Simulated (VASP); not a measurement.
Here is a VASP 6.6.1 calculation.

INCAR

```
ALGO = Normal
EDIFF = 1E-7
EDIFFG = -0.08
ENCUT = 1340
GGA = PE
GGA_COMPAT = False
IBRION = 2
ISIF = 3
ISMEAR = 0
LASPH = True
LCHARG = False
LREAL = False
LWAVE = False
NELM = 120
NELMIN = 4
NSW = 36
PREC = Accurate
SIGMA = 0.2
```

File KPOINTS:

```
k-points
0
Gamma
  3 3 3
```

File POSCAR:

```
Ga3O4
1.0
    0.0000000000      4.3000000000      4.3000000000
    4.3000000000      0.0000000000      4.3000000000
    4.3000000000      4.3000000000      0.0000000000
Ga O
6 8
Direct
    0.7500000000      0.7500000000      0.7500000000
    0.5000000000      0.5000000000      0.5000000000
    0.1250000000      0.6250000000      0.1250000000
    0.1250000000      0.1250000000      0.6250000000
    0.1250000000      0.1250000000      0.1250000000
    0.6250000000      0.1250000000      0.1250000000
    0.8875000000      0.8875000000      0.8875000000
    0.3625000000      0.3625000000      0.3625000000
    0.3625000000      0.9125000000      0.3625000000
    0.9125000000      0.3625000000      0.3625000000
    0.8875000000      0.3375000000      0.8875000000
    0.3375000000      0.8875000000      0.8875000000
    0.8875000000      0.8875000000      0.3375000000
    0.3625000000      0.3625000000      0.9125000000
```

Potentials or basis: VASP PAW PBE potentials, release 64 (Ga_d, O_h).

Launch:

```console
$ cat potpaw_PBE.64/Ga_d/POTCAR potpaw_PBE.64/O_h/POTCAR > POTCAR
$ mpirun -np 1 vasp_std > vasp.out
```

**Question.** Estimate the band gap on the k mesh.

**Answer.** Zero (bands 63 and 64 overlap by 0.82 eV).

**Question.** What does it give for the relaxed cell?

**Answer.** a = 6.107 Å, b = 6.107 Å, c = 6.107 Å, α = 60.00°, β = 60.00°, γ = 60.00°.

**Question.** What does it give for the space group after relaxing (to 0.1 Å)?

**Answer.** Fd-3m (No. 227).

**Question.** Predict the relaxed volume.

**Answer.** 11.50 Å³/atom.

The path:
| step | energy change (eV) | largest force (eV/Å) | pressure (GPa) | volume (Å³) |
| --- | --- | --- | --- | --- |
| 1 | 0.0000 | 0.0317 | 1.25 | 159.01 |
| 2 | -0.0038 | 0.0504 | -0.72 | 161.06 |

Caveat: the k points lie up to 0.42 Å⁻¹ apart in the final cell, too coarse for converged energies and pressures of a metal; the relaxation stopped at a loose force limit of 0.08 eV/Å, so its end isn't a converged minimum.

Timing: the PBE cell relaxation behind this (14 atoms in its input) took 22 min on one MPI rank of Intel Xeon Platinum 8259CL (Skylake/Cascade Lake). The host was shared with other jobs.
